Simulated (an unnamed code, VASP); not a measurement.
**AlRh: VASP beside the unnamed code**

```
CELL_PARAMETERS angstrom
4.20241 0.00000 0.00000
0.00000 5.14688 0.00000
0.00000 0.00000 23.70503
ATOMIC_POSITIONS crystal
Rh 0.00000 0.98960 0.30221
Rh 0.50000 0.65029 0.34612
Rh 0.00000 0.32917 0.39966
Rh 0.50000 0.99740 0.44921
Rh 0.00000 0.66667 0.50000
Rh 0.50000 0.33593 0.55079
Rh 0.00000 0.00417 0.60034
Rh 0.50000 0.68304 0.65388
Rh 0.00000 0.34373 0.69779
Al 0.00000 0.49239 0.29826
Al 0.50000 0.15419 0.34244
Al 0.00000 0.82871 0.39791
Al 0.50000 0.49840 0.44765
Al 0.00000 0.16667 0.50000
Al 0.50000 0.83494 0.55235
Al 0.00000 0.50463 0.60209
Al 0.50000 0.17914 0.65756
Al 0.00000 0.84094 0.70174
```

Alike in both runs: functional PBEsol; k mesh 7 × 5 × 1; occupations methfessel-paxton of order 1, width 0.1 eV; no spin polarisation.

The unnamed code relaxed the structure, and its values are those at the end. VASP's run is a single point on that final structure, the one shown.

|  | VASP | unnamed code |
| --- | --- | --- |
| version | VASP 6.6.1 | unnamed code |
| potentials or method | VASP PAW PBE potentials, release 64 (Rh_pv, Al) | scalar-relativistic, plane waves, PAW |
| plane-wave cutoff (eV) | 400 | 420 |
| valence electrons in the cell | 162 | 180 |

```csv
,VASP,unnamed code,unnamed code less VASP
gap on the k mesh at the Fermi level (eV),none,none,-
rms of the force components (eV/Å),0.009,0.008,-0.0017
```

VASP's potentials were made for PBE, not for PBEsol, and the unnamed code warns of the same on its side. A gap of «none» marks a metal or a gap that the smearing closes. VASP's potentials hold 162 valence electrons a cell and the unnamed code's 180, so a difference there can come from the potentials and not from the codes.

Cost of the runs:

- unnamed code: 118 s of wall time on 4 threads of an Arm Neoverse V1, started by `dft run input.yaml --threads 4 --pin off --max-ram 10240MiB --backend cpu --events-out ev --progress --plain --runs-dir out`.

Each run was timed once on a host shared with other jobs, which can slow it. The unnamed code's time covers its whole relaxation, of 4 steps. The unnamed code was a development build.
